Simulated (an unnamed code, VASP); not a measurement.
# One calculation of ZnO, two programs

```xyz
4
Lattice="3.2880 0.0000 0.0000 -1.6440 2.8475 0.0000 0.0000 0.0000 7.1304" Properties=species:S:1:pos:R:3 pbc="T T T"
Zn    0.0000    0.0000    1.7826
Zn    0.0000    0.0000    5.3478
O     1.6440    0.9492    5.3478
O     0.0000    1.8983    1.7826
```

Alike in both runs: functional PBE0; k mesh 6 × 6 × 4; occupations fermi-dirac, width 0.05 eV; no spin polarisation.

|  | VASP | unnamed code |
| --- | --- | --- |
| version | VASP 6.6.1 | unnamed code |
| potentials or method | VASP PAW PBE potentials, release 64 (Zn, O) | unnamed-code PAW |
| plane-wave cutoff (eV) | 520 | 420 |
| valence electrons in the cell | 36 | 36 |
| task | single point | band structure |

|  | VASP | unnamed code | unnamed code less VASP |
| --- | --- | --- | --- |
| gap on the k mesh at the Fermi level (eV) | 3.12 | 3.12 | +0.005 |
| least direct gap on the mesh (eV) | 3.12 | 3.12 | +0.005 |
| pressure (GPa) | -2.4 | -3.2 | -0.73 |
| traceless stress, the component that is largest in VASP (GPa) | 2.85 | 3.73 | +0.877 |

Run times:

|  | VASP | unnamed code |
| --- | --- | --- |
| wall time | not given | 54 s |
| run on | 4 cores (one MPI rank each) | 2 threads |
| processor | AMD EPYC 7R13 (Zen 3) | AMD EPYC 7R13 (Zen 3) |
| GPUs | none | 1 NVIDIA H100 GPU |
| launch command | `mpirun -np 4 vasp_std > vasp.out` | not recorded |

Each time is that of a single run on a shared host, so it is rough. A time includes anything else that the run computed. The unnamed code was a development build.
